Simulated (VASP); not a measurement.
Here is a VASP 6.6.1 calculation.

File INCAR:

```
  PREC = Accurate
  ENCUT = 520
  EDIFF = 1E-6
  ISMEAR = 0
  SIGMA = 0.01
  LREAL = Auto
  LASPH = T
  NELM = 200
  ALGO = Normal
  ISIF = 2
  LWAVE = F
  LCHARG = T
  ISPIN = 2
  MAGMOM = 0 0 0 0 0.02 0 0 0 0 0 0 0 0 0 0 0 0 0.08 0.05 0 0.01 0.06 0.01 0 0 0 0.03 0.01 0 0.08 0.05 0 0.55
  LORBIT = 11
  NUPDOWN = 1.0
  GGA = PE
  LELF = T
  LVHAR = T
  NBANDS = 170
  GGA_COMPAT = F
  ISYM = -1
```

File KPOINTS:

```
explicit points
1
Reciprocal
  0.25000000   0.25000000   0.25000000 1
```

POSCAR

```
Ga16HN16
1.0
    6.4372426900      0.0000000000      0.0000000000
   -3.2186213500      5.5748157000      0.0000000000
    0.0000000000      0.0000000000     10.4870679900
Ga N H
16 16 1
Direct
    0.3333333300      0.1666666700      0.2495684300
    0.1666666700      0.3333333300      0.4995684300
    0.3333333300      0.1666666700      0.7495684300
    0.1666666700      0.3333333300      0.9995684300
    0.3333333300      0.6666666700      0.2495684300
    0.1666666700      0.8333333300      0.4995684300
    0.3333333300      0.6666666700      0.7495684300
    0.1666666700      0.8333333300      0.9995684300
    0.8333333300      0.1666666700      0.2495684300
    0.6666666700      0.3333333300      0.4995684300
    0.8333333300      0.1666666700      0.7495684300
    0.6666666700      0.3333333300      0.9995684300
    0.8333333300      0.6666666700      0.2495684300
    0.6666666700      0.8333333300      0.4995684300
    0.8333333300      0.6666666700      0.7495684300
    0.6666666700      0.8333333300      0.9995684300
    0.3333333300      0.1666666700      0.4379315700
    0.1666666700      0.3333333300      0.1879315700
    0.3333333300      0.1666666700      0.9379315700
    0.1666666700      0.3333333300      0.6879315700
    0.3333333300      0.6666666700      0.4379315700
    0.1666666700      0.8333333300      0.1879315700
    0.3333333300      0.6666666700      0.9379315700
    0.1666666700      0.8333333300      0.6879315700
    0.8333333300      0.1666666700      0.4379315700
    0.6666666700      0.3333333300      0.1879315700
    0.8333333300      0.1666666700      0.9379315700
    0.6666666700      0.3333333300      0.6879315700
    0.8333333300      0.6666666700      0.4379315700
    0.6666666700      0.8333333300      0.1879315700
    0.8333333300      0.6666666700      0.9379315700
    0.6666666700      0.8333333300      0.6879315700
    0.0000000000      0.0000000000      0.0937500000
```

Potentials or basis: VASP PAW PBE potentials, release 64 (Ga_d, N, H).

Run with:

```bash
$ cat potpaw_PBE.64/Ga_d/POTCAR potpaw_PBE.64/N/POTCAR potpaw_PBE.64/H/POTCAR > POTCAR
$ mpirun -np 1 vasp_std > vasp.out
```

Question: Predict the largest force.

Answer: 0.669 eV/Å.

Question: Predict the pressure.

Answer: 0.4 GPa.

Stress tensor (GPa, compression positive):
```
 0.57 -2.31 -0.03
-2.31 -2.10  0.03
-0.03  0.03  2.60
```

Caveat: the total moment is fixed, so each spin has its own Fermi level and the state may be an excited one.

Cost: the PBE single point behind this (33 atoms in its input) took 7.1 min of wall time on one MPI rank of Intel Xeon 8259CL. The host was shared with other jobs, which can slow a run.
